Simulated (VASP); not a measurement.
# SiC (P6_3mc) in VASP: further runs

The runs below take SiC through vibrations by perturbation theory, with PBEsol.

Program: VASP 6.6.1. These are calculated values, not measurements. Logs are shortened: lines on timing, memory, paths and dates and some standing lists are left out, and cuts for length are marked.

### 1 The cell of the first run

The structure is hexagonal, space group P6_3mc (No. 186). Conventional cell: a = 3.055 Å, b = 3.055 Å, c = 5.014 Å, α = 90.00°, β = 90.00°, γ = 120.00°. Within 2.5 Å of Si (site symmetry 3m) lie 4 C at 1.87 to 1.88 Å. Within 2.5 Å of C (site symmetry 3m) lie 4 Si at 1.87 to 1.88 Å.

### 2 Vibrations by perturbation theory, PBEsol (10.13 Å³/atom)

INCAR

```
SYSTEM = SiC
  ALGO = Normal
  EDIFF = 1E-8
  ENCUT = 520
  GGA = PS
  IBRION = 8
  ISIF = 2
  ISMEAR = 0
  LASPH = .True.
  LCHARG = .False.
  LREAL = .False.
  LWAVE = .False.
  NELM = 60
  NSW = 1
  PREC = Accurate
  SIGMA = 0.01
```

KPOINTS

```
k-points
0
Gamma
  8 8 4
  0 0 0
```

POSCAR

```
SiC
1.0
    3.0551280656      0.0000000000      0.0000000000
   -1.5275640328      2.6458185166      0.0000000000
    0.0000000000      0.0000000000      5.0136539382
Si C
2 2
Direct
    0.3333333333      0.6666666667      0.0045932620
    0.6666666667      0.3333333333      0.5045932620
    0.3333333333      0.6666666667      0.3804067380
    0.6666666667      0.3333333333      0.8804067380
```

Potentials or basis: VASP PAW PBE potentials, release 64 (Si, C).

Launch:

```bash
cat potpaw_PBE.64/Si/POTCAR potpaw_PBE.64/C/POTCAR > POTCAR
mpirun -np 1 vasp_std > vasp.out
```

OUTCAR:

```text
SYSTEM = SiC
   EDIFF = 1E-8
   ENCUT = 520
   GGA = PS
   IBRION = 8
   ISIF = 2
   ISMEAR = 0
   LASPH = .True.
   LREAL = .False.
   NELM = 60
   NSW = 1
   PREC = Accurate

 ion  position               nearest neighbor table
   1  0.333  0.667  0.005-   4 1.87   4 1.87   4 1.87   3 1.88   2 3.07   2 3.07   2 3.07   2 3.07
                             2 3.07   2 3.07
   2  0.667  0.333  0.505-   3 1.87   3 1.87   3 1.87   4 1.88   1 3.07   1 3.07   1 3.07   1 3.07
                             1 3.07   1 3.07
   3  0.333  0.667  0.380-   2 1.87   2 1.87   2 1.87   1 1.88
   4  0.667  0.333  0.880-   1 1.87   1 1.87   1 1.87   2 1.88

  LATTYP: Found a hexagonal cell.
 ALAT       =     3.0551280656
 C/A-ratio  =     1.6410617920

  Lattice vectors:

 A1 = (   3.0551280656,   0.0000000000,   0.0000000000)
 A2 = (  -1.5275640328,   2.6458185166,   0.0000000000)
 A3 = (   0.0000000000,   0.0000000000,   5.0136539382)

Analysis of symmetry for initial positions (statically):
=====================================================================
 Subroutine PRICEL returns:
 Original cell was already a primitive cell.

 Routine SETGRP: Setting up the symmetry group for a
 hexagonal supercell.

 Subroutine GETGRP returns: Found 12 space group operations
 (whereof  6 operations were pure point group operations)
 out of a pool of 24 trial point group operations.

The static configuration has the point symmetry C_3v.
 The point group associated with its full space group is C_6v.

Analysis of symmetry for dynamics (positions and initial velocities):
=====================================================================
 Subroutine PRICEL returns:
 Original cell was already a primitive cell.

 Routine SETGRP: Setting up the symmetry group for a
[... 561 lines left out ...]
  free  energy   TOTEN  =       -31.8073150581 eV

  energy  without entropy=      -31.8073150581  energy(sigma->0) =      -31.80731506

[... ionic steps 2 to 9 ...]

--------------------------------------- Ionic step       10  -------------------------------------------

------------------------ aborting loop because EDIFF is reached ----------------------------------------

[... ionic steps 11 to 11 ...]

--------------------------------------- Ionic step       12  -------------------------------------------

 Free energy of the ion-electron system (eV)
  ---------------------------------------------------
  ---------------------------------------------------
  free energy    TOTEN  =        -0.13598748 eV

  energy without entropy =       -0.13598748

------------------------ aborting loop because EDIFF is reached ----------------------------------------

 INTERNAL STRAIN TENSOR  FOR ION    3  DIRECTION 3   (eV/Angst):
 -----------------------------------------------------------------------------
     5.91292 -0.00000  0.00000
     0.00000  5.91292  0.00000
     0.00000 -0.00000-11.29460

 INTERNAL STRAIN TENSOR FOR ION    4 for displacements in x,y,z  (eV/Angst):
          X           Y           Z          XY          YZ          ZX
  --------------------------------------------------------------------------------
  x     0.00000     0.00000     0.00000    10.73361    -0.00000     6.56683
  y    10.73361   -10.73361     0.00000    -0.00000     6.73280     0.00000
  z     5.91292     5.91292   -11.29460     0.00000     0.00000     0.00000

 SECOND DERIVATIVES (NOT SYMMETRIZED)
 ------------------------------------
               1X          1Y          1Z          2X          2Y          2Z          3X          3Y          3Z          4X          4Y          4Z
  1X   -20.969553    0.000000   -0.000000    0.657567   -0.000000    0.000000    2.016435    0.000000   -0.000000   18.295551    0.000000    0.000000
  1Y    -0.000000  -20.969553    0.000000    0.000000    0.657567    0.000000    0.000000    2.016435    0.000000   -0.000000   18.295551    0.000000
  1Z     0.000000   -0.000000  -28.089620   -0.000000   -0.000000    9.291258    0.000000   -0.000000    9.743785    0.000000    0.000000    9.054577
  2X     0.657567    0.000000    0.000000  -20.969553    0.000000    0.000000   18.295551    0.000000    0.000000    2.016435    0.000000    0.000000
  2Y     0.000000    0.657567   -0.000000    0.000000  -20.969553   -0.000000    0.000000   18.295551    0.000000    0.000000    2.016435   -0.000000
  2Z     0.000000    0.000000    9.291258   -0.000000    0.000000  -28.089620    0.000000   -0.000000    9.054577   -0.000000    0.000000    9.743785
  3X     2.016813    0.000000   -0.000000   18.295572   -0.000000   -0.000000  -20.359289   -0.000000    0.000000    0.046905    0.000000   -0.000000
  3Y    -0.000000    2.016813    0.000000    0.000000   18.295572    0.000000    0.000000  -20.359289    0.000000    0.000000    0.046905    0.000000
  3Z     0.000000    0.000000    9.676960    0.000000    0.000000    9.120150    0.000000    0.000000  -25.255557    0.000000   -0.000000    6.458448
  4X    18.295572    0.000000    0.000000    2.016813    0.000000    0.000000    0.046905    0.000000    0.000000  -20.359289    0.000000    0.000000
  4Y     0.000000   18.295572    0.000000   -0.000000    2.016813    0.000000    0.000000    0.046905   -0.000000    0.000000  -20.359289    0.000000
  4Z     0.000000    0.000000    9.120150   -0.000000   -0.000000    9.676960   -0.000000    0.000000    6.458448    0.000000    0.000000  -25.255557

 Eigenvectors and eigenvalues of the dynamical matrix
 ----------------------------------------------------

   1 f  =   25.407322 THz   159.638914 2PiTHz  847.497045 cm-1   105.076194 meV
             X         Y         Z           dx          dy          dz
     -0.000000  1.763879  0.023029     0.000000    0.000000    0.018299
      1.527564  0.881940  2.529856     0.000000    0.000000   -0.018299
     -0.000000  1.763879  1.907228    -0.000000   -0.000000   -0.706870
      1.527564  0.881940  4.414055    -0.000000   -0.000000    0.706870
[... 71 lines left out ...]
  12 f/i=    0.000357 THz     0.002242 2PiTHz    0.011901 cm-1     0.001475 meV
             X         Y         Z           dx          dy          dz
     -0.000000  1.763879  0.023029    -0.000000    0.000000   -0.591790
      1.527564  0.881940  2.529856    -0.000000    0.000000   -0.591790
     -0.000000  1.763879  1.907228    -0.000000    0.000000   -0.387021
      1.527564  0.881940  4.414055    -0.000000    0.000000   -0.387021

--------------------------------------------------------------------------------------------------------

 ELASTIC MODULI CONTR FROM IONIC RELAXATION (kBar)
 Direction    XX          YY          ZZ          XY          YZ          ZX
 --------------------------------------------------------------------------------
 XX        -593.6828    299.2471    281.2672      0.0000      0.0000      0.0000
 YY         299.2471   -593.6828    281.2672     -0.0000     -0.0000     -0.0000
 ZZ         281.2672    281.2672   -537.3753      0.0000      0.0000      0.0000
 XY           0.0000     -0.0000      0.0000   -446.4649     -0.0000      0.0000
 YZ           0.0000      0.0000      0.0000     -0.0000   -156.8049      0.0000
 ZX           0.0000     -0.0000      0.0000      0.0000      0.0000   -166.7745
 --------------------------------------------------------------------------------
```

OSZICAR:

```text
N       E                     dE             d eps       ncg     rms          rms(c)
DAV:   1     0.315446792221E+02    0.31545E+02   -0.75095E+03   720   0.120E+03
DAV:   2    -0.327265636433E+02   -0.64271E+02   -0.59156E+02  1044   0.189E+02
DAV:   3    -0.355037430053E+02   -0.27772E+01   -0.27627E+01   936   0.395E+01
[... 72 lines left out ...]
RMM:   9    -0.135988162144E+00   -0.14566E-05   -0.18243E-07  1555   0.659E-04    0.116E-04
RMM:  10    -0.135987502456E+00    0.65969E-06   -0.12886E-06  1485   0.320E-04    0.243E-05
RMM:  11    -0.135987527313E+00   -0.24856E-07   -0.14937E-06  1606   0.134E-04    0.591E-06
RMM:  12    -0.135987480982E+00    0.46331E-07   -0.12352E-07  1581   0.843E-05    0.233E-06
RMM:  13    -0.135987484617E+00   -0.36346E-08   -0.61419E-08  1564   0.725E-05    0.169E-06
 Linear response finished
```

stdout:

```text
POSCAR found type information on POSCAR SiC
 POSCAR found :  2 types and       4 ions
 scaLAPACK will be used
 -----------------------------------------------------------------------------
|                                                                             |
|                                                                             |
|     You enforced a specific xc type in the INCAR file but a different       |
|     I HOPE YOU KNOW WHAT YOU ARE DOING!                                     |
|                                                                             |
 -----------------------------------------------------------------------------

 LDA part: xc-table for (Slater+PW92), standard interpolation
 POSCAR, INCAR and KPOINTS ok, starting setup
 FFT: planning ... GRIDC
 FFT: planning ... GRID_SOFT
 FFT: planning ... GRID
 WAVECAR not read
 entering main loop
 Linear response reoptimize wavefunctions to high precision
 Linear response DOF=           4
 Linear response progress:
 first order change of Fermi-energy   0.89496E-01
 force on displaced ion       1 direction 1 : -20.970  -0.002   0.000
 Linear response progress:
 first order change of Fermi-energy   0.12931E+00
 force on displaced ion       1 direction 3 :   0.000  -0.000 -28.090
 Linear response progress:
 first order change of Fermi-energy   0.12481E+00
 force on displaced ion       3 direction 1 : -20.359   0.000  -0.000
 Linear response progress:
 first order change of Fermi-energy  -0.55220E+00
 force on displaced ion       3 direction 3 :  -0.000   0.000 -25.256
 Linear response finished
```

Run time: 2.9 min. Hardware: 1 thread of Intel Xeon Platinum 8375C at 2.90GHz (Ice Lake), shared host; peak memory 0.29 GiB.

What came out:

| Property | Result |
| --- | --- |
| Highest phonon frequency at Γ, LO-TO splitting left out | 847 cm⁻¹ |

Phonon frequencies in cm⁻¹ (negative: imaginary):
```tsv
q point	frequencies
(0.000, 0.000, 0.000)	0 0 0 252 252 601 779 780 780 810 810 847
```

Caveat: the cell stands under pressure or tension, which shifts response properties; the PAW data sets were made with another functional, which shifts forces and pressure a little.

(Continued in part 2 of 3.)
